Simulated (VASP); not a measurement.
# Al5Ga3As8 (P1) in VASP: a series of runs, part 2 of 2

VASP 6.6.1. The steps go on from the part before.

**3. Single point, PBEsol**

INCAR reads:

```
SYSTEM = Al5Ga3As8
ALGO     = Normal         ! electronic algorithm
EDIFF    = 1E-6           ! SCF threshold, eV
ENCUT    = 500            ! plane-wave cutoff, eV
GGA      = PS             ! functional
GGA_COMPAT= .False.      
ISIF     = 2              ! what is computed and relaxed
ISMEAR   = -1             ! smearing method
ISYM     = -1           
LASPH    = .True.         ! aspherical terms in the spheres
LCHARG   = .True.         ! write CHGCAR
LELF     = .True.         ! ELF
LREAL    = Auto         
LVHAR    = .True.       
LWAVE    = .False.        ! write WAVECAR
NBANDS   = 226            ! bands
NELM     = 120            ! most SCF steps
PREC     = Accurate       ! precision mode
SIGMA    = 0.05           ! smearing width, eV
```

KPOINTS reads:

```
explicit points
1
Reciprocal
  0.25000000   0.25000000   0.25000000 1
```

POSCAR reads:

```
Al5Ga3As8
1.0
   11.3398366770      0.0000000000      0.0000000000
    0.0000000000     11.3398366770      0.0000000000
    0.0000000000      0.0000000000     11.3398366770
Al Ga As
20 12 32
Direct
    0.9996000000      0.9998860000      0.0002700000
    0.9999410000      0.4996580000      0.0005600000
    0.5003400000      0.9991670000      0.0001170000
    0.5000990000      0.0003200000      0.4993390000
    0.4995580000      0.4995070000      0.0001040000
    0.2496270000      0.2500350000      0.0000260000
    0.2502790000      0.7497400000      0.0007480000
    0.2501750000      0.7501190000      0.4998730000
    0.7497950000      0.2494020000      0.0000600000
    0.7497630000      0.7493420000      0.0002230000
    0.2495670000      0.0003280000      0.2497680000
    0.2503520000      0.0001220000      0.7500900000
    0.2503100000      0.4998210000      0.7498280000
    0.7500790000      0.9999970000      0.7494380000
    0.7502390000      0.4999160000      0.7495540000
    0.0000540000      0.2500130000      0.7496200000
    0.0004610000      0.7499800000      0.7500450000
    0.4996040000      0.2497440000      0.2495850000
    0.5004480000      0.2496390000      0.7495310000
    0.5001930000      0.7498370000      0.7496710000
    0.0006680000      0.0006940000      0.4998320000
    0.0003610000      0.5004470000      0.4997630000
    0.5013620000      0.5001180000      0.4992740000
    0.2505710000      0.2511200000      0.5000490000
    0.7506660000      0.2505900000      0.4995020000
    0.7509380000      0.7504450000      0.4997180000
    0.2504740000      0.5007520000      0.2505180000
    0.7508520000      0.9998580000      0.2503470000
    0.7503970000      0.5002420000      0.2505210000
    0.0001010000      0.2506170000      0.2504360000
    0.0000860000      0.7504620000      0.2506680000
    0.5011980000      0.7497120000      0.2501520000
    0.1244030000      0.1252720000      0.1249280000
    0.1258640000      0.1257360000      0.6248960000
    0.1246840000      0.6249980000      0.1255950000
    0.1256270000      0.6252080000      0.6251630000
    0.6251260000      0.1243260000      0.1252130000
    0.6256600000      0.1251360000      0.6241860000
    0.6248670000      0.6241880000      0.1250420000
    0.6258250000      0.6254640000      0.6246570000
    0.3743100000      0.3751490000      0.1251690000
    0.3760670000      0.3757960000      0.6247860000
    0.3753510000      0.8747290000      0.1258160000
    0.3755730000      0.8754820000      0.6250920000
    0.8745180000      0.3746540000      0.1251480000
    0.8755610000      0.3752700000      0.6244280000
    0.8748260000      0.8743760000      0.1250700000
    0.8760510000      0.8754510000      0.6248330000
    0.3745700000      0.1254430000      0.3749970000
    0.3754490000      0.1251740000      0.8753660000
    0.3758960000      0.6252840000      0.3751830000
    0.3753060000      0.6252130000      0.8751890000
    0.8754260000      0.1250880000      0.3749050000
    0.8751510000      0.1249240000      0.8746730000
    0.8752780000      0.6250460000      0.3749300000
    0.8754440000      0.6249830000      0.8751150000
    0.1252240000      0.3754830000      0.3749200000
    0.1250990000      0.3751550000      0.8748660000
    0.1252170000      0.8754050000      0.3751640000
    0.1254970000      0.8752500000      0.8756120000
    0.6251620000      0.3745750000      0.3742530000
    0.6251770000      0.3750500000      0.8749300000
    0.6257630000      0.8749960000      0.3749880000
    0.6255340000      0.8746930000      0.8748300000
```

Potentials or basis: VASP PAW PBE potentials, release 64 (Al, Ga_d, As).

Command:

```
> cat potpaw_PBE.64/Al/POTCAR potpaw_PBE.64/Ga_d/POTCAR potpaw_PBE.64/As/POTCAR > POTCAR
> mpirun -np 1 vasp_std > vasp.out
```

OUTCAR:

```text
SYSTEM = Al5Ga3As8
   EDIFF = 1E-6
   ENCUT = 500
   GGA = PS
   ISIF = 2
   ISMEAR = -1
   ISYM = -1
   LASPH = .True.
   LREAL = Auto
   NELM = 120
   PREC = Accurate

 ion  position               nearest neighbor table
   1  1.000  1.000  0.000-  33 2.45  47 2.46  54 2.46  60 2.46
   2  1.000  0.500  0.001-  45 2.46  35 2.46  56 2.46  58 2.46
   3  0.500  0.999  0.000-  64 2.45  37 2.46  43 2.46  50 2.46
   4  0.500  0.000  0.499-  49 2.46  44 2.46  38 2.46  63 2.46
[... 505 lines left out ...]
  Total        2.1270564      2.1854568      2.0320160     -6.3057146     -6.3415359     -6.3789462
  in kB        2.3370564      2.4012225      2.2326329     -6.9282650     -6.9676229     -7.0087266
  external PRESSURE =       2.3236373 kB  Pullay stress =       0.0000000 kB

 VOLUME and BASIS-vectors are now :
 -----------------------------------------------------------------------------
  energy-cutoff  :      500.00
  volume of cell :     1458.21
      direct lattice vectors                 reciprocal lattice vectors
    11.339836677  0.000000000  0.000000000     0.088184692  0.000000000  0.000000000
     0.000000000 11.339836677  0.000000000     0.000000000  0.088184692  0.000000000
     0.000000000  0.000000000 11.339836677     0.000000000  0.000000000  0.088184692

 POSITION                                       TOTAL-FORCE (eV/Angst)
 -----------------------------------------------------------------------------------
     11.33530     11.33854      0.00306        -0.005002      0.003963     -0.003352
     11.33917      5.66604      0.00635        -0.000368      0.000436     -0.001753
      5.67377     11.33039      0.00133        -0.009567      0.003050      0.000536
      5.67104      0.00363      5.66242        -0.001525      0.005736      0.004514
      5.66491      5.66433      0.00118         0.004299     -0.000385      0.002198
      2.83073      2.83536      0.00029        -0.005858     -0.002369      0.000899
[... 56 lines left out ...]
      7.09605      9.92231      4.25230         0.001273     -0.005610     -0.010818
      7.09345      9.91888      9.92043         0.001374      0.006447     -0.007952
 -----------------------------------------------------------------------------------
    total drift:                                0.035915      0.007283      0.006197

  FREE ENERGIE OF THE ION-ELECTRON SYSTEM (eV)
  ---------------------------------------------------
  free  energy   TOTEN  =      -310.2147483845 eV

  energy  without entropy=     -310.2147482955  energy(sigma->0) =     -310.21474834
```

OSZICAR:

```text
N       E                     dE             d eps       ncg     rms          rms(c)
DAV:   1     0.323641764528E+04    0.32364E+04   -0.13757E+05   452   0.171E+03
DAV:   2     0.366117461112E+03   -0.28703E+04   -0.27755E+04   524   0.429E+02
DAV:   3    -0.251057999604E+03   -0.61718E+03   -0.57772E+03   568   0.175E+02
DAV:   4    -0.313737513302E+03   -0.62680E+02   -0.61613E+02   592   0.514E+01
DAV:   5    -0.317873637849E+03   -0.41361E+01   -0.41104E+01   688   0.138E+01    0.181E+01
DAV:   6    -0.311477388467E+03    0.63962E+01   -0.10362E+01   656   0.127E+01    0.101E+01
DAV:   7    -0.310248138805E+03    0.12292E+01   -0.81099E+00   536   0.479E+00    0.292E+00
DAV:   8    -0.310203955872E+03    0.44183E-01   -0.97150E-01   552   0.469E+00    0.804E-01
DAV:   9    -0.310211175607E+03   -0.72197E-02   -0.13496E-01   576   0.272E+00    0.270E-01
DAV:  10    -0.310213363411E+03   -0.21878E-02   -0.28987E-02   688   0.102E+00    0.170E-01
DAV:  11    -0.310214328306E+03   -0.96490E-03   -0.57882E-03   552   0.311E-01    0.764E-02
DAV:  12    -0.310214709778E+03   -0.38147E-03   -0.19811E-03   568   0.284E-01    0.280E-02
DAV:  13    -0.310214717366E+03   -0.75881E-05   -0.29611E-04   592   0.175E-01    0.134E-02
DAV:  14    -0.310214742728E+03   -0.25362E-04   -0.27997E-04   704   0.537E-02    0.804E-03
DAV:  15    -0.310214747665E+03   -0.49377E-05   -0.41479E-05   480   0.445E-02    0.388E-03
DAV:  16    -0.310214748385E+03   -0.71903E-06   -0.46970E-06   376   0.219E-02
   1 F= -.31021475E+03 E0= -.31021475E+03  d E =-.890024E-07
```

stdout:

```text
POSCAR found type information on POSCAR AlGaAs
 POSCAR found :  3 types and      64 ions
 scaLAPACK will be used
 -----------------------------------------------------------------------------
|                                                                             |
|                                                                             |
|     You enforced a specific xc type in the INCAR file but a different       |
|     I HOPE YOU KNOW WHAT YOU ARE DOING!                                     |
|                                                                             |
 -----------------------------------------------------------------------------

 LDA part: xc-table for (Slater+PW92), standard interpolation
 POSCAR, INCAR and KPOINTS ok, starting setup
 FFT: planning ... GRIDC
 FFT: planning ... GRID_SOFT
 FFT: planning ... GRID
 WAVECAR not read
 entering main loop
```

It took 15 min on 1 thread of Intel Xeon Platinum 8275CL at 3.00GHz (Skylake/Cascade Lake), shared host; peak memory 1.1 GiB.

Results:

| Item | Value |
| --- | --- |
| Free energy | -310.2147 eV |
| Pressure | 0.2 GPa |
| Largest force | 0.023 eV/Å |
| Band gap on the k mesh | 1.82 eV |

Forces on the atoms (eV/Å):
```
Al  -0.005  0.004 -0.003
Al   0.000  0.000 -0.002
Al  -0.010  0.003  0.001
Al  -0.002  0.006  0.005
Al   0.004  0.000  0.002
Al  -0.006 -0.002  0.001
Al  -0.003  0.002 -0.002
Al   0.004  0.004  0.004
Al  -0.002  0.001 -0.001
Al   0.006  0.001  0.005
Al   0.004  0.010  0.003
Al  -0.008 -0.001  0.003
Al  -0.003  0.008  0.006
Al   0.000 -0.006  0.001
Al   0.002 -0.006  0.006
Al  -0.007 -0.003 -0.005
Al  -0.004  0.000  0.004
Al   0.003  0.006  0.000
Al  -0.002  0.006 -0.001
Al  -0.003  0.002  0.003
Ga  -0.001  0.002 -0.001
Ga   0.000 -0.009 -0.004
Ga  -0.002  0.013  0.008
Ga  -0.007  0.005 -0.006
Ga   0.003  0.000 -0.010
Ga   0.003 -0.006 -0.002
Ga  -0.001  0.004  0.005
Ga  -0.002  0.001 -0.005
Ga   0.005 -0.002  0.000
Ga   0.004  0.002 -0.003
Ga  -0.002 -0.003 -0.005
Ga   0.003  0.006  0.012
As  -0.005  0.001  0.006
As   0.006 -0.003 -0.009
As  -0.001 -0.005  0.011
As   0.003  0.000 -0.006
As   0.006 -0.010  0.010
As  -0.002  0.008 -0.007
As   0.001 -0.008  0.004
As  -0.003  0.006 -0.020
As  -0.001 -0.005 -0.002
As   0.008 -0.011 -0.012
As   0.006 -0.010 -0.012
As   0.001 -0.009 -0.010
As  -0.002 -0.003  0.017
As   0.004  0.011 -0.003
As  -0.002 -0.004  0.009
As  -0.003  0.010 -0.005
As  -0.008 -0.007  0.005
As   0.011 -0.001  0.007
As   0.008 -0.017 -0.013
As  -0.002 -0.003 -0.010
As  -0.006  0.010  0.007
As   0.004  0.003  0.007
As  -0.007  0.000 -0.001
As   0.001  0.002  0.005
As   0.005  0.000  0.009
As   0.005  0.000  0.006
As  -0.017  0.000  0.004
As   0.006  0.003 -0.006
As   0.005 -0.007  0.006
As   0.001 -0.001  0.004
As   0.001 -0.006 -0.011
As   0.001  0.006 -0.008
```

Caveat: the PAW data sets were made with another functional, which shifts forces and pressure a little; a shifted mesh leaves out Γ, where band edges can lie. A k mesh can miss the band edges.
